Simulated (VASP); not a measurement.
# Ga11As12 (a cell with a defect) in VASP: notebook

Runs on Ga11As12 (a cell with a defect). Level: PBE. Tasks: single point.

Program: VASP 6.6.1. These are calculated values, not measurements. Logs are shortened: lines on timing, memory, paths and dates and some standing lists are left out, and cuts for length are marked.

**1. The cell of the first run**

The cell holds a defect, 23 atoms: a = 12.186 Å, b = 8.124 Å, c = 8.124 Å, α = 60.00°, β = 60.00°, γ = 60.00°.

**2. Single point, PBE (atoms taken out)**

Input file INCAR:

```
PREC = Accurate
ENCUT = 520
EDIFF = 1E-6
ISMEAR = 0
SIGMA = 0.05
LREAL = Auto
LASPH = True
NELM = 80
ALGO = Fast
ISIF = 2
LWAVE = False
LCHARG = False
GGA = PE
NBANDS = 118
```

Input file KPOINTS:

```
Automatic mesh
0
Gamma
  2 2 2
```

Input file POSCAR:

```
Ga11As12
1.0
    0.0000000000      8.6166988155      8.6166988155
    5.7444658770      0.0000000000      5.7444658770
    5.7444658770      5.7444658770      0.0000000000
As Ga
12 11
Direct
    0.2481677781      0.3700975940      0.3637786427
    0.2489677365      0.3762008594      0.8716148911
    0.2517634707      0.8654990919      0.3608619225
    0.2351419660      0.8798381970      0.8764796602
    0.5811578897      0.3702848177      0.3672570340
    0.5872128188      0.3717995799      0.8767064002
    0.5711269020      0.8660226393      0.3853145875
    0.5945418437      0.8793249204      0.8704849340
    0.9105454035      0.3650928641      0.3797638539
    0.9229986066      0.3883421101      0.8732502042
    0.9084423940      0.8591520266      0.3206530493
    0.9300083096      0.9020907445      0.9656273740
    0.0143856136      0.0154387722      0.3871434782
   -0.0054688577      0.5338972440      0.0000735490
   -0.0008149293      0.4886186218      0.5040576551
    0.3387874594     -0.0035241745     -0.0203137250
    0.3203977601     -0.0031005494      0.5061304327
    0.3355500827      0.5062928499     -0.0137666411
    0.3304465621      0.4876915557      0.4967211158
    0.6813147501     -0.0067548491      0.0128185982
    0.6612974553     -0.0068403226      0.4978476783
    0.6747039237      0.5042532347     -0.0114718237
    0.6593251803      0.4902820489      0.5039670462
```

Potentials or basis: VASP PAW PBE potentials, release 64 (As, Ga_d).

The run is started by

```bash
$ cat potpaw_PBE.64/As/POTCAR potpaw_PBE.64/Ga_d/POTCAR > POTCAR
$ mpirun -np 1 vasp_std > vasp.out
```

OUTCAR:

```text
PREC = Accurate
   ENCUT = 520
   EDIFF = 1E-6
   ISMEAR = 0
   LREAL = Auto
   LASPH = True
   NELM = 80
   ISIF = 2
   GGA = PE

 ion  position               nearest neighbor table
   1  0.248  0.370  0.364-  17 2.48  15 2.48  19 2.48  18 2.51
   2  0.249  0.376  0.872-  18 2.49  19 2.49  16 2.52  14 2.54
   3  0.252  0.865  0.361-  13 2.45  19 2.51  17 2.52  16 2.53
   4  0.235  0.880  0.876-  17 2.46  18 2.48  16 2.50
   5  0.581  0.370  0.367-  23 2.48  19 2.50  21 2.50  22 2.52
   6  0.587  0.372  0.877-  23 2.48  22 2.49  18 2.51  20 2.52
   7  0.571  0.866  0.385-  21 2.49  23 2.49  17 2.50  20 2.50
   8  0.595  0.879  0.870-  21 2.48  22 2.49  16 2.55  20 2.57
   9  0.911  0.365  0.380-  13 2.45  23 2.50  15 2.53  14 2.54
  10  0.923  0.388  0.873-  15 2.46  22 2.47  14 2.52
  11  0.908  0.859  0.321-  21 2.51  15 2.52  13 2.57  12 2.61
  12  0.930  0.902  0.966-  14 2.58  20 2.60  11 2.61
  13  0.014  0.015  0.387-   9 2.45   3 2.45  11 2.57
  14  0.995  0.534  0.000-  10 2.52   9 2.54   2 2.54  12 2.58
  15  0.999  0.489  0.504-  10 2.46   1 2.48  11 2.52   9 2.53
  16  0.339  0.996  0.980-   4 2.50   2 2.52   3 2.53   8 2.55
  17  0.320  0.997  0.506-   4 2.46   1 2.48   7 2.50   3 2.52
  18  0.336  0.506  0.986-   4 2.48   2 2.49   6 2.51   1 2.51
  19  0.330  0.488  0.497-   1 2.48   2 2.49   5 2.50   3 2.51
  20  0.681  0.993  0.013-   7 2.50   6 2.52   8 2.57  12 2.60
  21  0.661  0.993  0.498-   8 2.48   7 2.49   5 2.50  11 2.51
  22  0.675  0.504  0.989-  10 2.47   8 2.49   6 2.49   5 2.52
  23  0.659  0.490  0.504-   6 2.48   5 2.48   7 2.49   9 2.50

  LATTYP: Found a face centered orthorhombic cell.
 ALAT       =     8.1239015518
 B/A-ratio  =     1.7320508076
 C/A-ratio  =     2.4494897428

  Lattice vectors:

 A1 = (   0.0000000000,   8.6166988155,   8.6166988155)
 A2 = (  -5.7444658770,   2.8722329385,   8.6166988155)
 A3 = (   5.7444658770,   0.0000000000,   5.7444658770)

Analysis of symmetry for initial positions (statically):
=====================================================================
 Subroutine PRICEL returns:
 Original cell was already a primitive cell.

 Routine SETGRP: Setting up the symmetry group for a
 face centered orthorhombic supercell.

 Subroutine GETGRP returns: Found  1 space group operations
 (whereof  1 operations were pure point group operations)
 out of a pool of  8 trial point group operations.

The static configuration has the point symmetry C_1 .

Analysis of symmetry for dynamics (positions and initial velocities):
[... 142 lines left out ...]
   ISIF   =      2    stress and relaxation
   ISYM   =      2    0-nonsym 1-usesym 2-fastsym
   POTIM  = 0.5000    time-step for ionic-motion
   TEBEG  =    0.0;   TEEND  =   0.0 temperature during run
   PSTRESS=    0.0 pullay stress
   NELECT =     203.0000    total number of electrons
   NUPDOWN=      -1.0000    fix difference up-down
   EMIN   =  10.00;   EMAX   =-10.00  energy-range for DOS
   EFERMI =   0.00;   METHOD = LEGACY
   ISMEAR =     0;   SIGMA  =   0.05  broadening in eV -4-tet -1-fermi 0-gaus
   EFERMI_NEDOS =   21; number of points for ismear=-14 and -15
   IALGO  =     68    algorithm
   IMIX   =      4    mixing-type and parameters
     AMIX     =   0.40;   BMIX     =  1.00
     AMIX_MAG =   1.60;   BMIX_MAG =  1.00
  volume/ion in A,a.u.               =      24.73       166.85
  Fermi-wavevector in a.u.,A,eV,Ry     =   1.161315  2.194567 18.349537  1.348653
  Thomas-Fermi vector in A             =   2.297888
   LORBIT       =      0    0 simple, 1 ext, 2 COOP (PROOUT), +10 PAW based schemes
   GGA     = PE    functional components
   LHFCALC =     F    Hartree Fock is set to
   AEXX    =    0.0000 exact exchange contribution
   IVDW    =     0    specifies the selected vdW correction
   LEPSILON=     F    determine dielectric tensor
   LRPA    =     F    only Hartree local field effects (RPA)
 non-spin polarized calculation
 RMM-DIIS sequential band-by-band and
 Gauss-broadening in eV      SIGMA  =   0.05
  energy-cutoff  :      520.00
  volume of cell :      568.68
 maximum number of plane-waves:     15324
 NGX is ok and might be reduce to    96

 number of electron     203.0000031 magnetization

 Free energy of the ion-electron system (eV)
  ---------------------------------------------------
  ext. energy  EPLUGINS =         0.00000000
  ---------------------------------------------------
  free energy    TOTEN  =       -92.27326567 eV

  energy without entropy =      -92.26809836  energy(sigma->0) =      -92.27068201

 E-fermi :   3.1436     XC(G=0):  -9.1995

 val. band max:        3.0874772046   @ k =   0.0000   0.5000   0.0000
 cond. band min:       3.2012075113   @ k =   0.5000   0.5000   0.5000
 fundamental gap:      0.1137303067
 Fermi energy:         3.1436092812

 k-point     1 :       0.0000    0.0000    0.0000
  band No.  band energies     occupation
      1     -12.1080      2.00000
      2     -12.0458      2.00000
      3     -12.0339      2.00000
      4     -11.9795      2.00000
      5     -11.9660      2.00000
      6     -11.6362      2.00000
[... 917 lines left out ...]
    112       6.2530      0.00000
    113       6.4691      0.00000
 [bands above 113 left out]

------------------------ aborting loop because EDIFF is reached ----------------------------------------

  FORCE on cell =-STRESS in cart. coord.  units (eV):
  Direction    XX          YY          ZZ          XY          YZ          ZX
  --------------------------------------------------------------------------------------
  -------------------------------------------------------------------------------------
  Total       -3.9274799     -4.6805891     -2.3634552     -1.0680000     -2.9835703     -1.3286743
  in kB      -11.0650744    -13.1868445     -6.6586738     -3.0089267     -8.4057534     -3.7433367
  external PRESSURE =     -10.3035309 kB  Pullay stress =       0.0000000 kB

 VOLUME and BASIS-vectors are now :
 -----------------------------------------------------------------------------
  energy-cutoff  :      520.00
  volume of cell :      568.68
      direct lattice vectors                 reciprocal lattice vectors
     0.000000000  8.616698815  8.616698815    -0.058026863  0.058026863  0.058026863
     5.744465877  0.000000000  5.744465877     0.087040294 -0.087040294  0.087040294
     5.744465877  5.744465877  0.000000000     0.087040294  0.087040294 -0.087040294

 POSITION                                       TOTAL-FORCE (eV/Angst)
 -----------------------------------------------------------------------------------
      4.21573      4.22810      4.26440         0.009925     -0.003996      0.007375
      7.16803      7.15224      4.30635         0.017897      0.012959      0.002839
      7.04479      4.24233      7.14120         0.013174     -0.021833     -0.003494
     10.08911      7.06105      7.08035         0.035098      0.009571      0.007915
      4.23678      7.11736      7.13475         0.009407      0.006037      0.004150
      7.17200     10.09605      7.19563         0.008860      0.010116     -0.011751
[... 15 lines left out ...]
      8.57523     11.49229      8.71039         0.004630      0.012123      0.001604
      5.71143      8.57623      8.49762        -0.007912      0.011055      0.005455
 -----------------------------------------------------------------------------------
    total drift:                               -0.000384      0.009124      0.006718

  FREE ENERGIE OF THE ION-ELECTRON SYSTEM (eV)
  ---------------------------------------------------
  free  energy   TOTEN  =       -92.2732656689 eV

  energy  without entropy=      -92.2680983554  energy(sigma->0) =      -92.27068201
```

OSZICAR:

```text
N       E                     dE             d eps       ncg     rms          rms(c)
DAV:   1     0.229350610338E+04    0.22935E+04   -0.84253E+04  2000   0.233E+03
DAV:   2     0.464426506205E+03   -0.18291E+04   -0.17771E+04  1904   0.684E+02
DAV:   3    -0.396416527545E+02   -0.50407E+03   -0.47931E+03  2344   0.227E+02
DAV:   4    -0.899483748233E+02   -0.50307E+02   -0.48851E+02  2160   0.681E+01
DAV:   5    -0.940157168806E+02   -0.40673E+01   -0.40316E+01  2536   0.202E+01    0.950E+00
RMM:   6    -0.924195011343E+02    0.15962E+01   -0.38108E+00  2623   0.648E+00    0.539E+00
RMM:   7    -0.922766012029E+02    0.14290E+00   -0.27466E+00  2530   0.325E+00    0.159E+00
RMM:   8    -0.922643884133E+02    0.12213E-01   -0.28542E-01  2587   0.213E+00    0.541E-01
RMM:   9    -0.922704757581E+02   -0.60873E-02   -0.76010E-02  2861   0.888E-01    0.233E-01
RMM:  10    -0.922721591025E+02   -0.16833E-02   -0.16052E-02  2688   0.479E-01    0.133E-01
RMM:  11    -0.922730110642E+02   -0.85196E-03   -0.39513E-03  2791   0.171E-01    0.354E-02
RMM:  12    -0.922732092878E+02   -0.19822E-03   -0.14383E-03  3071   0.864E-02    0.169E-02
RMM:  13    -0.922732455293E+02   -0.36241E-04   -0.32319E-04  2911   0.327E-02    0.555E-03
RMM:  14    -0.922732586956E+02   -0.13166E-04   -0.13658E-04  2426   0.164E-02    0.206E-03
RMM:  15    -0.922732629949E+02   -0.42993E-05   -0.41118E-05  1928   0.961E-03    0.104E-03
RMM:  16    -0.922732650028E+02   -0.20079E-05   -0.22143E-05  1643   0.642E-03    0.687E-04
RMM:  17    -0.922732656689E+02   -0.66609E-06   -0.67127E-06  1542   0.465E-03
   1 F= -.92273266E+02 E0= -.92270682E+02  d E =-.516731E-02
```

stdout:

```text
POSCAR found type information on POSCAR AsGa
 POSCAR found :  2 types and      23 ions
 scaLAPACK will be used
 LDA part: xc-table for (Slater+PW92), standard interpolation
 POSCAR, INCAR and KPOINTS ok, starting setup
 FFT: planning ... GRIDC
 FFT: planning ... GRID_SOFT
 FFT: planning ... GRID
 WAVECAR not read
 entering main loop
```

Wall time 21 min (1 thread of Oxide Virtual Turin-like, shared host); peak memory 0.85 GiB.

What came out:

```
Free energy            : -92.2733 eV
Pressure               : -1.0 GPa
Largest force          : 0.154 eV/Å
Band gap on the k mesh : zero (an odd number of electrons rules out a gap without spin polarisation)
```

Forces in eV/Å, atoms in the order of the input:
```
As   0.010 -0.004  0.007
As   0.018  0.013  0.003
As   0.013 -0.022 -0.003
As   0.035  0.010  0.008
As   0.009  0.006  0.004
As   0.009  0.010 -0.012
As   0.008  0.000 -0.016
As   0.008  0.026  0.009
As  -0.031  0.015 -0.019
As   0.007  0.037 -0.015
As  -0.032 -0.019 -0.034
As   0.004 -0.011  0.019
Ga  -0.111 -0.102  0.032
Ga   0.005 -0.003 -0.005
Ga  -0.010 -0.009 -0.025
Ga   0.005  0.028  0.034
Ga   0.010 -0.001 -0.015
Ga   0.022  0.012  0.008
Ga   0.023 -0.010  0.016
Ga  -0.001  0.003  0.001
Ga   0.003 -0.001 -0.002
Ga   0.005  0.012  0.002
Ga  -0.008  0.011  0.005
```

Caveat: the k points lie up to 0.47 Å⁻¹ apart, too coarse for converged energies and pressures of a metal; the cell differs from its parent crystal (atoms taken out); an odd number of electrons without spin polarisation forces a metal; a magnetic or distorted state may lie lower.

**3. Single point, PBE (atoms taken out)**

Input file INCAR:

```
SYSTEM = Ga11As12
  PREC = Accurate
  ENCUT = 520
  EDIFF = 1E-7
  ISMEAR = 0
  SIGMA = 0.05
  LREAL = Auto
  LASPH = .True.
  NELM = 60
  ALGO = Fast
  ISIF = 2
  LWAVE = .False.
  LCHARG = .True.
  GGA = PE
  LELF = .True.
  LVHAR = .True.
  NBANDS = 118
```

Input file KPOINTS:

```
Automatic mesh
0
Gamma
  2 2 2
  0 0 0
```

Input file POSCAR:

```
Ga11As12
1.0
    0.0000000000      8.6166988155      8.6166988155
    5.7444658770      0.0000000000      5.7444658770
    5.7444658770      5.7444658770      0.0000000000
As Ga
12 11
Direct
    0.2444187786      0.3752935514      0.3730191885
    0.2508480970      0.3892026775      0.8712032776
    0.2357258903      0.8865283751      0.3542146552
    0.2425021513      0.8958427311      0.8909505443
    0.5763176950      0.3727282999      0.3728397114
    0.5862346019      0.3761825810      0.8776234567
    0.5616866277      0.8626839477      0.3950859050
    0.6080990078      0.8753172371      0.8644206627
    0.9201556385      0.3211423028      0.3762513428
    0.9265062144      0.3779115494      0.8829788719
    0.8958380309      0.8359272390      0.3137011410
    0.9209168348      0.8977995710      0.9666757744
    0.0384527772      0.0345349775      0.2084897057
   -0.0084036244      0.5329539013      0.0080864785
   -0.0042816281      0.4618346695      0.5065399573
    0.3589574228      0.0039723449     -0.0187514387
    0.3092266606      0.0024959675      0.5106110930
    0.3334627984      0.5172191051     -0.0054937222
    0.3245026964      0.5114035078      0.4935001897
    0.6774879365     -0.0063360982      0.0201937835
    0.6550035717     -0.0036749283      0.4947762874
    0.6775868723      0.4962254213     -0.0048573707
    0.6687551258      0.4828112064      0.4979403762
```

Potentials or basis: VASP PAW PBE potentials, release 64 (As, Ga_d).

The run is started by

```bash
$ cat potpaw_PBE.64/As/POTCAR potpaw_PBE.64/Ga_d/POTCAR > POTCAR
$ mpirun -np 1 vasp_std > vasp.out
```

It took 24 min on 1 thread of Oxide Virtual Turin-like, shared host; peak memory 0.81 GiB.

The run converged. Its results:

- Free energy: -92.1987 eV
- Pressure: -1.3 GPa
- Largest force: 0.098 eV/Å
- Band gap on the k mesh: zero (an odd number of electrons rules out a gap without spin polarisation)

Forces on the atoms (eV/Å):
```
As   0.023  0.001 -0.014
As   0.006  0.011 -0.020
As   0.026 -0.022 -0.004
As  -0.036 -0.006 -0.004
As   0.005 -0.014 -0.016
As  -0.017  0.010 -0.022
As  -0.002 -0.014 -0.021
As  -0.018  0.026  0.005
As   0.021 -0.016  0.020
As  -0.025  0.008  0.014
As   0.059  0.065  0.043
As  -0.063 -0.032  0.056
Ga   0.030 -0.010 -0.065
Ga   0.008  0.015 -0.016
Ga  -0.003  0.019 -0.010
Ga   0.012 -0.020  0.002
Ga  -0.012  0.013  0.006
Ga  -0.011 -0.019  0.020
Ga  -0.035  0.020 -0.004
Ga   0.007 -0.033  0.003
Ga   0.012 -0.008  0.000
Ga   0.010 -0.011  0.005
Ga   0.004  0.017  0.020
```

Stress tensor (GPa, compression positive):
```
-1.79 -0.54  0.15
-0.54 -1.96  0.09
 0.15  0.09 -0.28
```

Levels at points of the mesh, in eV from the Fermi level:
| k point | band 98 | band 99 | band 100 | band 101 | band 102 | band 103 | band 104 | band 105 | band 106 | band 107 |
| --- | --- | --- | --- | --- | --- | --- | --- | --- | --- | --- |
| (0.00, 0.00, 0.00) | -0.36 | -0.14 | -0.10 | 0.09 | 0.17 | 0.31 | 0.99 | 1.05 | 1.31 | 1.42 |
| (0.50, 0.00, 0.00) | -0.42 | -0.25 | -0.11 | -0.06 | 0.03 | 0.57 | 1.16 | 1.29 | 1.41 | 1.71 |
| (0.00, 0.50, 0.00) | -0.65 | -0.51 | -0.34 | -0.27 | -0.20 | 1.06 | 1.45 | 1.98 | 2.05 | 2.30 |
| (0.00, 0.00, 0.50) | -0.68 | -0.48 | -0.32 | -0.11 | 0.20 | 0.88 | 1.62 | 1.94 | 2.17 | 2.34 |
| (0.50, 0.00, 0.50) | -0.74 | -0.64 | -0.61 | -0.34 | -0.17 | 0.96 | 2.01 | 2.36 | 2.47 | 2.56 |
| (0.50, 0.50, 0.00) | -0.73 | -0.71 | -0.68 | -0.41 | -0.27 | 1.32 | 1.91 | 2.22 | 2.30 | 2.45 |
| (0.00, 0.50, 0.50) | -0.80 | -0.69 | -0.59 | -0.16 | -0.04 | 1.18 | 2.08 | 2.22 | 2.33 | 2.44 |
| (0.50, 0.50, 0.50) | -0.75 | -0.59 | -0.38 | -0.28 | -0.06 | 1.71 | 2.07 | 2.25 | 2.32 | 2.52 |

Caveat: the k points lie up to 0.47 Å⁻¹ apart, too coarse for converged energies and pressures of a metal; the cell differs from its parent crystal (atoms taken out); an odd number of electrons without spin polarisation forces a metal; a magnetic or distorted state may lie lower.

The gap in the log of VASP goes by the Fermi energy; the results here count the filled bands.